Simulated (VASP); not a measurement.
The system is CsLa4.

```
Cs La
1.0
    -3.61422    3.61422    3.61422
     3.61422   -3.61422    3.61422
     3.61422    3.61422   -3.61422
Cs La
1 4
Direct
  0.00000 0.00000 0.00000
  0.50000 0.50000 0.50000
  0.00000 0.00000 0.50000
  0.00000 0.50000 0.00000
  0.50000 0.00000 0.00000
```

The cell was generated, and may not be a known phase.

- Program: VASP 6.6.1
- Task: relaxation of cell and atoms
- Functional: PBE
- Potentials or basis: VASP PAW PBE potentials, release 64 (Cs_sv, La)
- Cutoff: 600 eV
- k mesh: 4 × 4 × 4
- Occupations: gaussian, width 0.1 eV
- Spin: no spin polarisation

At the start: pressure 3.1 GPa; volume 37.77 Å³/atom.

**Question.** How do energy, volume and symmetry change on relaxing?

**Answer.** Over 3 steps the energy falls by 43.8 meV/atom and the volume is 43.03 Å³/atom (+13.9 %); space group Im-3m (No. 229, to 0.1 Å) before and after.

Step by step:
| step | energy change (eV) | largest force (eV/Å) | pressure (GPa) | volume (Å³) |
| --- | --- | --- | --- | --- |
| 1 | 0.0000 | 0.0000 | 3.08 | 188.84 |
| 2 | -0.2120 | 0.0000 | 0.46 | 209.42 |
| 3 | -0.2191 | 0.0000 | -0.06 | 215.13 |

Final structure:
```
Cs La
1.0
    -3.77466    3.77466    3.77466
     3.77466   -3.77466    3.77466
     3.77466    3.77466   -3.77466
Cs La
1 4
Direct
  0.00000 0.00000 0.00000
  0.50000 0.50000 0.50000
  0.00000 0.00000 0.50000
  0.00000 0.50000 0.00000
  0.50000 0.00000 0.00000
```

Time and hardware: the PBE cell relaxation behind this (5 atoms in its input) took 5 min on one MPI rank of Intel Xeon Platinum 8488C (Sapphire Rapids). The command was `mpirun -np 1 vasp_std > vasp.out`. The host was shared, so the time is rough.
